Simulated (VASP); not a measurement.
# MgZn2TeSe2 (I4/mmm) in VASP: further runs

Runs on MgZn2TeSe2. Level: PBE. Tasks: single point.

Everything below comes from runs of VASP 6.6.1. Logs are shortened: lines on timing, memory, paths and dates and some standing lists are left out, and cuts for length are marked.

## 1. The cell of the first run

It takes space group I4/mmm (No. 139, tetragonal). Conventional cell: a = 4.731 Å, b = 4.731 Å, c = 14.550 Å, α = 90.00°, β = 90.00°, γ = 90.00°. Mg (site symmetry 4/mmm) has 4 Te at 3.35 Å and 10 Zn at 4.31 to 4.56 Å and 8 Se at 4.34 Å and 4 Mg at 4.73 Å within 4.8 Å. Within 3.3 Å of Zn (site symmetry 4mm) lie 4 Se at 2.54 Å and 1 Te at 2.72 Å. Te (site symmetry 4/mmm) has 2 Zn at 2.72 Å and 4 Mg at 3.35 Å within 3.6 Å. Within 3.4 Å of Se (site symmetry -4m2) lie 4 Zn at 2.54 Å and 4 Se at 3.35 Å.

The cell was generated, and may not be a known phase.

## 2. Single point, PBE

Input file INCAR:

```
SYSTEM = MgZn2TeSe2
PREC     = Accurate       ! precision mode
ENCUT    = 600            ! plane-wave cutoff, eV
EDIFF    = 1E-6           ! SCF threshold, eV
ISMEAR   = 0              ! smearing method
SIGMA    = 0.15           ! smearing width, eV
LREAL    = .False.        ! projectors in reciprocal space
LASPH    = .True.         ! aspherical terms in the spheres
NELM     = 120            ! most SCF steps
ALGO     = Normal         ! electronic algorithm
ISIF     = 2              ! what is computed and relaxed
LWAVE    = .False.        ! write WAVECAR
LCHARG   = .False.        ! write CHGCAR
GGA      = PE             ! functional
NBANDS   = 31             ! bands
GGA_COMPAT= .False.
```

Input file KPOINTS:

```
regular mesh
0
Gamma
  4 4 4
  0 0 0
```

Input file POSCAR:

```
MgZn2TeSe2
1.0
   -2.3653724994      2.3653724994      7.2752412707
    2.3653724994     -2.3653724994      7.2752412707
    2.3653724994      2.3653724994     -7.2752412707
Mg Zn Te Se
1 2 1 2
Direct
    0.5000000000      0.5000000000      0.0000000000
    0.1868395134      0.1868395134      0.0000000000
    0.8131604866      0.8131604866      0.0000000000
    0.0000000000      0.0000000000      0.0000000000
    0.7500000000      0.2500000000      0.5000000000
    0.2500000000      0.7500000000      0.5000000000
```

Potentials or basis: VASP PAW PBE potentials, release 64 (Mg, Zn, Te, Se).

The run is started by

```bash
$ cat potpaw_PBE.64/Mg/POTCAR potpaw_PBE.64/Zn/POTCAR potpaw_PBE.64/Te/POTCAR potpaw_PBE.64/Se/POTCAR > POTCAR
$ mpirun -np 1 vasp_std > vasp.out
```

OUTCAR:

```text
SYSTEM = MgZn2TeSe2
   PREC = Accurate
   ENCUT = 600
   EDIFF = 1E-6
   ISMEAR = 0
   LREAL = .False.
   LASPH = .True.
   NELM = 120
   ISIF = 2
   GGA = PE

 ion  position               nearest neighbor table
   1  0.500  0.500  0.000-   4 3.35   4 3.35   4 3.35   4 3.35
   2  0.187  0.187  0.000-   5 2.54   6 2.54   5 2.54   6 2.54   4 2.72
   3  0.813  0.813  0.000-   5 2.54   6 2.54   5 2.54   6 2.54   4 2.72
   4  0.000  0.000  0.000-   2 2.72   3 2.72   1 3.35   1 3.35   1 3.35   1 3.35
   5  0.750  0.250  0.500-   3 2.54   2 2.54   3 2.54   2 2.54
   6  0.250  0.750  0.500-   3 2.54   2 2.54   3 2.54   2 2.54

  LATTYP: Found a body centered tetragonal cell.
 ALAT       =     4.7307449988
 C/A-ratio  =     3.0757275112

  Lattice vectors:

 A1 = (  -2.3653724994,   2.3653724994,   7.2752412707)
 A2 = (   2.3653724994,  -2.3653724994,   7.2752412707)
 A3 = (   2.3653724994,   2.3653724994,  -7.2752412707)

Analysis of symmetry for initial positions (statically):
=====================================================================
 Subroutine PRICEL returns:
 Original cell was already a primitive cell.

 Routine SETGRP: Setting up the symmetry group for a
 body centered tetragonal supercell.

 Subroutine GETGRP returns: Found 16 space group operations
 (whereof 16 operations were pure point group operations)
 out of a pool of 16 trial point group operations.

The static configuration has the point symmetry D_4h.

Analysis of symmetry for dynamics (positions and initial velocities):
=====================================================================
 Subroutine PRICEL returns:
 Original cell was already a primitive cell.

 Routine SETGRP: Setting up the symmetry group for a
 body centered tetragonal supercell.

 Subroutine GETGRP returns: Found 16 space group operations
 (whereof 16 operations were pure point group operations)
 out of a pool of 16 trial point group operations.

The dynamic configuration has the point symmetry D_4h.

 Subroutine INISYM returns: Found 16 space group operations
 (whereof 16 operations are pure point group operations),
 and found     1 'primitive' translations

----------------------------------------------------------------------------------------

                                     Primitive cell

  volume of cell :     162.8195

  direct lattice vectors                    reciprocal lattice vectors
    -2.365372499  2.365372499  7.275241271     0.000000000  0.211383197  0.068726243
     2.365372499 -2.365372499  7.275241271     0.211383197  0.000000000  0.068726243
     2.365372499  2.365372499 -7.275241271     0.211383197  0.211383197  0.000000000

  length of vectors
     8.007440894  8.007440894  8.007440894     0.222274947  0.222274947  0.298940983

  position of ions in fractional coordinates (direct lattice)
     0.500000000  0.500000000  0.000000000
     0.186839513  0.186839513  0.000000000
     0.813160487  0.813160487  0.000000000
     0.000000000  0.000000000  0.000000000
     0.750000000  0.250000000  0.500000000
     0.250000000  0.750000000  0.500000000

  ion indices of the primitive-cell ions
   primitive index   ion index
                 1           1
                 2           2
                 3           3
                 4           4
                 5           5
                 6           6

----------------------------------------------------------------------------------------

 KPOINTS: regular mesh

Automatic generation of k-mesh.
 Grid dimensions read from file:
 generate k-points for:    4    4    4

 Generating k-lattice:

  Cartesian coordinates                     Fractional coordinates (reciprocal lattice)
     0.000000000  0.052845799  0.017181561     0.250000000  0.000000000 -0.000000000
     0.052845799  0.000000000  0.017181561     0.000000000  0.250000000 -0.000000000
     0.052845799  0.052845799  0.000000000     0.000000000  0.000000000  0.250000000

  Length of vectors
     0.055568737  0.055568737  0.074735246

  Shift w.r.t. Gamma in fractional coordinates (k-lattice)
     0.000000000  0.000000000  0.000000000

 Subroutine IBZKPT returns following result:
 ===========================================

 Found     13 irreducible k-points:

 Following reciprocal coordinates:
            Coordinates               Weight
  0.000000  0.000000  0.000000      1.000000
  0.250000  0.000000 -0.000000      8.000000
  0.500000  0.000000 -0.000000      4.000000
  0.250000  0.250000 -0.000000      8.000000
  0.500000  0.250000 -0.000000     16.000000
 -0.250000  0.250000  0.000000      4.000000
  0.500000  0.500000 -0.000000      2.000000
  0.250000  0.250000  0.250000      2.000000
 -0.250000  0.250000  0.250000      4.000000
  0.500000  0.500000  0.250000      4.000000
 -0.250000  0.500000  0.250000      8.000000
 -0.250000 -0.250000  0.250000      2.000000
  0.500000  0.500000  0.500000      1.000000
   k-points           NKPTS =     13   k-points in BZ     NKDIM =     13   number of bands    NBANDS=     31
   number of dos      NEDOS =    301   number of ions     NIONS =      6
   total plane-waves  NPLWV = 262144
   dimension x,y,z NGX =    64 NGY =   64 NGZ =   64
   dimension x,y,z NGXF=   128 NGYF=  128 NGZF=  128
   ions per type =               1   2   1   2
   NGX,Y,Z   is equivalent  to a cutoff of  13.29, 13.29, 13.29 a.u.
   NGXF,Y,Z  is equivalent  to a cutoff of  26.57, 26.57, 26.57 a.u.
 SYSTEM =  MgZn2TeSe2
   PREC   = accura    normal or accurate (medium, high low for compatibility)
   ISTART =      0    job   : 0-new  1-cont  2-samecut
   ICHARG =      2    charge: 1-file 2-atom 10-const
   ISPIN  =      1    spin polarized calculation?
   LNONCOLLINEAR =      F non collinear calculations
   LSORBIT =      F    spin-orbit coupling
   LASPH  =      T    aspherical Exc in radial PAW
   ENCUT  =  600.0 eV  44.10 Ry    6.64 a.u.  15.99 15.99 15.99*2*pi/ulx,y,z
   NELM   =    120;   NELMIN=  2; NELMDL= -5     # of ELM steps
   EDIFF  = 0.1E-05   stopping-criterion for ELM
   LREAL  =      F    real-space projection
   EDIFFG = 0.1E-04   stopping-criterion for IOM
   NSW    =      0    number of steps for IOM
   IBRION =     -1    ionic relax: 0-MD 1-quasi-New 2-CG
   NFREE  =      0    steps in history (QN), initial steepest desc. (CG)
   ISIF   =      2    stress and relaxation
   ISYM   =      2    0-nonsym 1-usesym 2-fastsym
   POTIM  = 0.5000    time-step for ionic-motion
   TEBEG  =    0.0;   TEEND  =   0.0 temperature during run
   PSTRESS=    0.0 pullay stress
   NELECT =      44.0000    total number of electrons
   NUPDOWN=      -1.0000    fix difference up-down
   EMIN   =  10.00;   EMAX   =-10.00  energy-range for DOS
   EFERMI =   0.00;   METHOD = LEGACY
   ISMEAR =     0;   SIGMA  =   0.15  broadening in eV -4-tet -1-fermi 0-gaus
   EFERMI_NEDOS =   21; number of points for ismear=-14 and -15
   IALGO  =     38    algorithm
   IMIX   =      4    mixing-type and parameters
     AMIX     =   0.40;   BMIX     =  1.00
     AMIX_MAG =   1.60;   BMIX_MAG =  1.00
  volume/ion in A,a.u.               =      27.14       183.13
  Fermi-wavevector in a.u.,A,eV,Ry     =   1.058417  2.000119 15.241886  1.120247
  Thomas-Fermi vector in A             =   2.193726
   LORBIT       =      0    0 simple, 1 ext, 2 COOP (PROOUT), +10 PAW based schemes
   GGA     = PE    functional components
   LHFCALC =     F    Hartree Fock is set to
   AEXX    =    0.0000 exact exchange contribution
   IVDW    =     0    specifies the selected vdW correction
   LEPSILON=     F    determine dielectric tensor
   LRPA    =     F    only Hartree local field effects (RPA)
 non-spin polarized calculation
 Gauss-broadening in eV      SIGMA  =   0.15
  energy-cutoff  :      600.00
  volume of cell :      162.82
 maximum number of plane-waves:      5482
   NGX = 31   NGY = 31   NGZ = 31

 number of electron      43.9999998 magnetization

 Free energy of the ion-electron system (eV)
  ---------------------------------------------------
  ext. energy  EPLUGINS =         0.00000000
  ---------------------------------------------------
  free energy    TOTEN  =       -15.37610547 eV

  energy without entropy =      -15.33190026  energy(sigma->0) =      -15.35400286

 E-fermi :   2.8022     XC(G=0):  -8.7128

 val. band max:        2.8000325679   @ k =   0.2500   0.2500  -0.0000
 cond. band min:       2.8037102188   @ k =   0.5000   0.5000   0.2500
 fundamental gap:      0.0036776509
 Fermi energy:         2.8022149499

 k-point     1 :       0.0000    0.0000    0.0000
  band No.  band energies     occupation
      1     -11.1955      2.00000
      2      -9.2869      2.00000
      3      -8.5062      2.00000
      4      -4.5774      2.00000
      5      -4.5774      2.00000
      6      -4.5455      2.00000
[... 23 lines left out ...]
     30       7.6825      0.00000
     31       8.8417      0.00000

 k-point     2 :       0.2500    0.0000   -0.0000
  band No.  band energies     occupation
      1     -10.9332      2.00000
      2      -9.5657      2.00000
      3      -8.4450      2.00000
      4      -4.5770      2.00000
      5      -4.5623      2.00000
      6      -4.4929      2.00000
[... 23 lines left out ...]
     30       8.0984      0.00000
     31       8.2561      0.00000

 k-point     3 :       0.5000    0.0000   -0.0000
  band No.  band energies     occupation
      1     -10.2681      2.00000
      2     -10.2593      2.00000
      3      -8.3801      2.00000
      4      -4.5118      2.00000
      5      -4.5058      2.00000
      6      -4.4818      2.00000
[... 23 lines left out ...]
     30       8.3839      0.00000
     31       8.8934      0.00000

 k-point     4 :       0.2500    0.2500   -0.0000
  band No.  band energies     occupation
      1     -10.7010      2.00000
      2      -9.7030      2.00000
      3      -8.3987      2.00000
      4      -4.6250      2.00000
      5      -4.5247      2.00000
      6      -4.4798      2.00000
[... 23 lines left out ...]
     30       7.9824      0.00000
     31       8.0970      0.00000

 k-point     5 :       0.5000    0.2500   -0.0000
  band No.  band energies     occupation
      1     -10.1648      2.00000
      2     -10.1592      2.00000
      3      -8.3296      2.00000
      4      -4.5578      2.00000
      5      -4.5537      2.00000
      6      -4.4811      2.00000
[... 23 lines left out ...]
     30       8.0941      0.00000
     31       8.7085      0.00000
[... 168 lines left out ...]
     30       7.7319      0.00000
     31       8.3995      0.00000

 k-point    11 :      -0.2500    0.5000    0.2500
  band No.  band energies     occupation
      1     -10.9230      2.00000
      2      -9.5676      2.00000
      3      -8.4797      2.00000
      4      -4.5802      2.00000
      5      -4.5666      2.00000
      6      -4.4651      2.00000
[... 23 lines left out ...]
     30       7.5671      0.00000
     31       8.0347      0.00000

 k-point    12 :      -0.2500   -0.2500    0.2500
  band No.  band energies     occupation
      1     -11.1877      2.00000
      2      -9.2871      2.00000
      3      -8.5382      2.00000
      4      -4.5806      2.00000
      5      -4.5806      2.00000
      6      -4.5257      2.00000
[... 23 lines left out ...]
     30       7.1451      0.00000
     31       8.7686      0.00000

 k-point    13 :       0.5000    0.5000    0.5000
  band No.  band energies     occupation
      1     -11.1799      2.00000
      2      -9.2872      2.00000
      3      -8.5697      2.00000
      4      -4.5836      2.00000
      5      -4.5836      2.00000
      6      -4.4713      2.00000
[... 23 lines left out ...]
     30       7.5072      0.00000
     31       8.6953      0.00000

------------------------ aborting loop because EDIFF is reached ----------------------------------------

  FORCE on cell =-STRESS in cart. coord.  units (eV):
  Direction    XX          YY          ZZ          XY          YZ          ZX
  --------------------------------------------------------------------------------------
  -------------------------------------------------------------------------------------
  Total       -0.0481274     -0.0481274      0.4984898      0.0000000     -0.0000000      0.0000000
  in kB       -0.4735836     -0.4735836      4.9052410      0.0000000     -0.0000000      0.0000000
  external PRESSURE =       1.3193579 kB  Pullay stress =       0.0000000 kB

 VOLUME and BASIS-vectors are now :
 -----------------------------------------------------------------------------
  energy-cutoff  :      600.00
  volume of cell :      162.82
      direct lattice vectors                 reciprocal lattice vectors
    -2.365372499  2.365372499  7.275241271     0.000000000  0.211383197  0.068726243
     2.365372499 -2.365372499  7.275241271     0.211383197  0.000000000  0.068726243
     2.365372499  2.365372499 -7.275241271     0.211383197  0.211383197  0.000000000

 POSITION                                       TOTAL-FORCE (eV/Angst)
 -----------------------------------------------------------------------------------
      0.00000      0.00000      7.27524        -0.000000     -0.000000     -0.000000
      0.00000      0.00000      2.71861         0.000000      0.000000      0.013109
      0.00000      0.00000     11.83188         0.000000      0.000000     -0.013109
      0.00000      0.00000      0.00000        -0.000000     -0.000000     -0.000000
     -0.00000      2.36537      3.63762        -0.000000     -0.000000     -0.000000
      2.36537     -0.00000      3.63762        -0.000000     -0.000000      0.000000
 -----------------------------------------------------------------------------------
    total drift:                               -0.000000     -0.000000     -0.000000

  FREE ENERGIE OF THE ION-ELECTRON SYSTEM (eV)
  ---------------------------------------------------
  free  energy   TOTEN  =       -15.3761054676 eV

  energy  without entropy=      -15.3319002567  energy(sigma->0) =      -15.35400286
```

Run time: 3.4 min. Hardware: 1 thread of Intel Xeon 8481C, shared host; peak memory 0.64 GiB.

What came out:

* Free energy: -15.3761 eV
* Pressure: 0.1 GPa
* Largest force: 0.013 eV/Å
* Band gap on the k mesh: zero (bands 22 and 23 overlap by 1.56 eV)

Forces on the atoms (eV/Å):
```
Mg   0.000  0.000  0.000
Zn   0.000  0.000  0.013
Zn   0.000  0.000 -0.013
Te   0.000  0.000  0.000
Se   0.000  0.000  0.000
Se   0.000  0.000  0.000
```

Caveat: spin-orbit coupling is left out, which moves the levels of the heavy elements.

[end of part 1 of 2]

The gap in the log of VASP goes by the Fermi energy; the results here count the filled bands.